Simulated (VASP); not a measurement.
Input of a VASP 6.6.1 run:

Contents of POSCAR:

```
P
1.0
    3.2831644239      0.0000000000      0.0000000000
    0.0000000000     34.7276726660      0.0000000000
    0.0000000000      0.0000000000      4.7056699739
P
4
Direct
    0.0000000000      0.9701523613      0.5935437164
    0.0000000000      0.0298476387      0.4064562836
    0.5000000000      0.0298476387      0.0935437164
    0.5000000000      0.9701523613      0.9064562836
```

Contents of INCAR.step1:

```
SYSTEM = P
PREC = Accurate ; ENCUT = 520
ISMEAR = 0 ; SIGMA = 0.02
LREAL = .False. ; LASPH = .True.
NELM = 80 ; NBANDS = 18
GGA = PE ; ALGO = Normal
EDIFF = 1E-4 ; LWAVE = .True.
LCHARG = .False.
```

The input INCAR.step2:

```
SYSTEM = P
PREC = Accurate ; ENCUT = 520
EDIFF = 1E-6 ; ISMEAR = 0
SIGMA = 0.02 ; LREAL = .False.
LASPH = .True. ; NELM = 80
ALGO = Normal ; ISIF = 2
LWAVE = .False. ; LCHARG = .False.
METAGGA = R2SCAN ; LMIXTAU = .True.
NBANDS = 18 ; ISTART = 1
```

Contents of KPOINTS:

```
regular mesh
0
Gamma
  8 1 6
  0 0 0
```

Potentials or basis: VASP PAW PBE potentials, release 64 (P).

Launch:

```sh
$ cat potpaw_PBE.64/P/POTCAR > POTCAR
$ cp INCAR.step1 INCAR
$ mpirun -np 1 vasp_std > vasp.out
$ cp INCAR.step2 INCAR
$ mpirun -np 1 vasp_std > vasp.out
```

Problem. Predict the band gap on the k mesh.

Solution. 1.17 eV.

Problem. Estimate the largest force.

Solution. 0.098 eV/Å.

Forces in eV/Å, atoms in the order of the input:
```
P    0.000  0.058  0.079
P    0.000 -0.058 -0.079
P    0.000 -0.058  0.079
P    0.000  0.058 -0.079
```

Caveat: the cell differs from its parent crystal (uniaxial strain along c: +1.5 %, then relaxed in part); there is no dipole correction, which matters where the two faces differ; the PAW data sets were made with another functional, which shifts forces and pressure a little.

The r2SCAN single point behind this (4 atoms in its input) needed 50 min on one MPI rank of Intel Xeon 8259CL. The host was shared with other jobs, which can slow a run.
